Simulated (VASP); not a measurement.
Here is a VASP 6.6.1 calculation.

The input INCAR:

```
PREC     = Accurate       # precision mode
ENCUT    = 500            # plane-wave cutoff, eV
EDIFF    = 1E-6           # SCF threshold, eV
ISMEAR   = 1              # smearing method
SIGMA    = 0.01           # smearing width, eV
LREAL    = F              # projectors in reciprocal space
LASPH    = T              # aspherical terms in the spheres
NELM     = 120            # most SCF steps
ALGO     = Normal         # electronic algorithm
ISIF     = 2              # what is computed and relaxed
LWAVE    = F              # write WAVECAR
LCHARG   = T              # write CHGCAR
GGA      = RE             # functional
LELF     = T              # ELF
LVHAR    = T            
NBANDS   = 20             # bands
GGA_COMPAT= F
```

The input KPOINTS:

```
Automatic mesh
0
Gamma
  4 4 4
```

File POSCAR:

```
GaGe
1.0
    0.0000000000      3.0708409462      3.0708409462
    3.0708409462      0.0000000000      3.0708409462
    3.0708409462      3.0708409462      0.0000000000
Ga Ge
1 1
Direct
    0.7500000000      0.7500000000      0.7500000000
    0.0000000000      0.0000000000      0.0000000000
```

Potentials or basis: VASP PAW PBE potentials, release 64 (Ga_d, Ge_d).

Launch:

```bash
$ cat potpaw_PBE.64/Ga_d/POTCAR potpaw_PBE.64/Ge_d/POTCAR > POTCAR
$ mpirun -np 1 vasp_std > vasp.out
```

(1) What does it give for the band gap on the k mesh?

(2) Estimate the pressure.

## Answers

(1) zero (an odd number of electrons rules out a gap without spin polarisation).

(2) -5.2 GPa.

Caveat: the k points lie up to 0.44 Å⁻¹ apart, too coarse for converged energies and pressures of a metal; the PAW data sets were made with another functional, which shifts forces and pressure a little; an odd number of electrons without spin polarisation forces a metal; a magnetic or distorted state may lie lower.

Timing: the revPBE single point behind this (2 atoms in its input) took 17 s of wall time on one MPI rank of Intel Xeon 8481C. The host was shared with other jobs, which can slow a run.
